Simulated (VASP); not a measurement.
A run of VASP 6.6.1 is set up as follows.

INCAR

```
PREC = Accurate
ENCUT = 600
EDIFF = 1E-7
ISMEAR = 0
SIGMA = 0.02
LREAL = F
LASPH = T
NELM = 80
ALGO = Normal
ISIF = 3
LWAVE = F
LCHARG = F
GGA = PE
IBRION = 2
NSW = 80
EDIFFG = -0.01
```

File KPOINTS:

```
regular mesh
0
Gamma
  12 12 12
```

File POSCAR:

```
BeC2
1.0
    1.5166967643      0.8756652852      3.3376572097
   -1.5166967643      0.8756652852      3.3376572097
    0.0000000000     -1.7513305703      3.3376572097
Be C
1 2
Direct
    0.0000000000      0.0000000000      0.0000000000
    0.5628041823      0.5628041823      0.5628041823
    0.4371958177      0.4371958177      0.4371958177
```

Potentials or basis: VASP PAW PBE potentials, release 64 (Be, C).

Run with:

```bash
$ cat potpaw_PBE.64/Be/POTCAR potpaw_PBE.64/C/POTCAR > POTCAR
$ mpirun -np 1 vasp_std > vasp.out
```

Task: What does it give for the band gap on the k mesh?

Result: 0.61 eV (least direct gap 2.07 eV).

Task: Predict the space group after relaxing (to 0.1 Å).

Result: R-3m (No. 166).

Task: Estimate the relaxed cell.

Result: a = 3.766 Å, b = 3.766 Å, c = 3.766 Å, α = 47.45°, β = 47.45°, γ = 47.45°.

Task: Estimate the relaxed volume.

Result: 8.84 Å³/atom.

Final structure:
```
Be C
1.0
     1.51518    0.87479    3.33482
    -1.51518    0.87479    3.33482
     0.00000   -1.74958    3.33482
Be C
1 2
Direct
  0.00000 0.00000 0.00000
  0.56292 0.56292 0.56292
  0.43708 0.43708 0.43708
```

A k mesh can miss the band edges.

The PBE cell relaxation behind this (3 atoms in its input) needed 5 min of wall time on one MPI rank of AMD EPYC 7R43 (Zen 3). The host was shared with other jobs, which can slow a run.
